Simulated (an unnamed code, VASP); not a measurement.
One calculation of Mg2Si3, two programs

INCAR

```
PREC = Accurate
ENCUT = 600
EDIFF = 1E-7
ISMEAR = 0
SIGMA = 0.1
LREAL = F
LASPH = T
NELM = 80
ALGO = Normal
ISIF = 3
LWAVE = F
LCHARG = F
GGA = PE
IBRION = 2
NSW = 90
EDIFFG = -0.04
```

File KPOINTS:

```
Automatic mesh
0
Gamma
  3 3 3
```

The input POSCAR:

```
Mg2Si3
1.0
    3.1505528406      1.8189725306      5.7344792904
   -3.1505528406      1.8189725306      5.7344792904
    0.0000000000     -3.6379450613      5.7344792904
Mg Si
4 6
Direct
    0.8521800000      0.8521800000      0.8521800000
    0.6478200000      0.6478200000      0.6478200000
    0.1478200000      0.1478200000      0.1478200000
    0.3521800000      0.3521800000      0.3521800000
    0.0562500000      0.4437500000      0.7500000000
    0.7500000000      0.0562500000      0.4437500000
    0.4437500000      0.7500000000      0.0562500000
    0.9437500000      0.5562500000      0.2500000000
    0.2500000000      0.9437500000      0.5562500000
    0.5562500000      0.2500000000      0.9437500000
```

Input for the unnamed code:

```yaml
crystal:
  lattice:
    - [3.1505528406, 1.8189725306, 5.7344792904]
    - [-3.1505528406, 1.8189725306, 5.7344792904]
    - [0.0, -3.6379450613, 5.7344792904]
  atoms:
    - { symbol: Mg, position: [0.85218, 0.85218, 0.85218] }
    - { symbol: Mg, position: [0.64782, 0.64782, 0.64782] }
    - { symbol: Mg, position: [0.14782, 0.14782, 0.14782] }
    - { symbol: Mg, position: [0.35218, 0.35218, 0.35218] }
    - { symbol: Si, position: [0.05625, 0.44375, 0.75] }
    - { symbol: Si, position: [0.75, 0.05625, 0.44375] }
    - { symbol: Si, position: [0.44375, 0.75, 0.05625] }
    - { symbol: Si, position: [0.94375, 0.55625, 0.25] }
    - { symbol: Si, position: [0.25, 0.94375, 0.55625] }
    - { symbol: Si, position: [0.55625, 0.25, 0.94375] }
basis:
  ecutwfc: 420
kpoints:
  mp_grid: { grid: [3, 3, 3] }
hamiltonian:
  xc: pbe
scf:
  occupations: { method: gaussian, width: 0.1 }
  lower_state_search: "off"
output:
  forces: true
  stress: true
  eigenvalues: true
relax:
  adjacent_minimum: "off"
  f_tol: 0.04
  max_steps: 70
  cell: { stress_tol: 0.4 }
```

Alike in both runs: task relaxation of cell and atoms; functional PBE; k mesh 3 × 3 × 3; occupations gaussian, width 0.1 eV; no spin polarisation.

|  | VASP | unnamed code |
| --- | --- | --- |
| version | VASP 6.6.1 | unnamed code |
| potentials or method | VASP PAW PBE potentials, release 64 (Mg, Si), cutoff 600 eV | scalar-relativistic, plane waves, PAW |
| valence electrons in the cell | 32 | 64 |

The unnamed code gave:

```
gap on the k mesh at the Fermi level, each at its own relaxed structure (eV) : none
relaxed volume (Å³/atom)                                                     : 23.51
relaxed cell length with the largest relative difference (Å)                 : 8.141
```

**Question.** Which values does VASP return?

**Answer.** gap on the k mesh at the Fermi level, each at its own relaxed structure (eV): none; relaxed volume (Å³/atom): 23.49; relaxed cell length with the largest relative difference (Å): 8.225.

A gap of «none» marks a metal or a gap that the smearing closes. VASP's potentials hold 32 valence electrons a cell and the unnamed code's 64, so a difference there can come from the potentials and not from the codes.

The k mesh is coarse, so the values compare programs but aren't converged. Noted on VASP's run: the volume moved by over 15 %.

Time and hardware:

|  | unnamed code | VASP |
| --- | --- | --- |
| wall time | 44 s | not given |
| run on | 1 thread | 1 core |
| processor | Arm Neoverse V2 | Intel Xeon 6975P-C (Granite Rapids) |
| launch command | `dft run input.yaml --threads 1 --pin off --max-ram 2560MiB --backend cpu --events-out ev --progress --plain --runs-dir out` | `mpirun -np 1 vasp_std > vasp.out` |

Each time is that of a single run on a host shared with other jobs, which can slow it. The unnamed code's time covers its whole relaxation, of 13 steps. The unnamed code was a development build. These times show the scale of the cost.
